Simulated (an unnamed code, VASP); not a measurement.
PbSe: VASP beside the unnamed code

```
Pb Se
1.0
     0.00000    3.06515    3.06515
     3.06515    0.00000    3.06515
     3.06515    3.06515    0.00000
Pb Se
1 1
Direct
  0.50000 0.50000 0.50000
  0.00000 0.00000 0.00000
```

Alike in both runs: task single point; functional PBEsol; k mesh 10 × 10 × 10; occupations gaussian, width 0.05 eV; no spin polarisation.

```csv
,VASP,unnamed code
version,VASP 6.6.1,unnamed code
potentials or method,"VASP PAW PBE potentials, release 64 (Pb_d, Se)","scalar-relativistic, plane waves, PAW"
plane-wave cutoff (eV),520,420
valence electrons in the cell,20,30
```

VASP gave:

| Quantity | Value |
| --- | --- |
| gap on the k mesh at the Fermi level (eV) | 0.22 |
| least direct gap on the mesh (eV) | 0.22 |
| pressure (GPa) | -0.7 |

Q: Estimate the unnamed code's values.

A: gap on the k mesh at the Fermi level (eV): 0.21; least direct gap on the mesh (eV): 0.21; pressure (GPa): -0.7.

VASP's potentials were made for PBE, not for PBEsol. The functional is the same, so the differences come from potentials, cutoffs and numerics. VASP's potentials hold 20 valence electrons a cell and the unnamed code's 30, so a difference there can come from the potentials and not from the codes.

Neither program's run includes spin-orbit coupling.
